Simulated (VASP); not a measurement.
Runs of VASP 6.6.1 on Au. The structure is that of space group Pm-3m (No. 221), or close to it. The cells are those of the table. 

```csv
task,cell,k mesh,gap on the mesh (eV),pressure (GPa),relaxed volume (Å³/atom)
single point,"a = 3.122 Å, 1 atom",6 × 6 × 6,none,-13.3,-
single point,"a = 2.748 Å, 1 atom",12 × 12 × 12,none,-0.2,-
relaxation of cell and atoms,"relaxed from a = 3.122 Å, 1 atom",6 × 6 × 6,none,0.0,(b)
single point,"a = 2.732 Å, 1 atom",6 × 6 × 6,none,-0.1,-
relaxation of cell and atoms,"relaxed from a = 2.732 Å, 1 atom",12 × 12 × 12,none,0.0,(a)
```

Alike in all rows: level PBE; potentials or basis VASP PAW PBE potentials, release 64 (Au); no spin polarisation; cutoff (eV) 500; smearing gaussian 0.1 eV.

Task: Fill in the values left out.

Result: (a) 20.71; (b) 20.40.

Caveats: some runs use coarse meshes; spin-orbit coupling is left out, which moves the levels of the heavy elements; the volume moved by over 15 % at a fixed basis, so the end points are rough (some runs).

A k mesh can miss the band edges, and the runs leave out spin-orbit coupling on Au.

A gap of «none» marks levels without a gap at the run's occupations.

Wall-clock times: PBE single point (3 runs), 2.8 to 5.3 s each; PBE cell relaxation (2 runs), 6.4 to 11 s each. They ran on one MPI rank of Intel Xeon 6975P-C (Granite Rapids). Launch command: `mpirun -np 1 vasp_std > vasp.out`. Each time covers all that its run computed. The hosts were shared with other jobs.
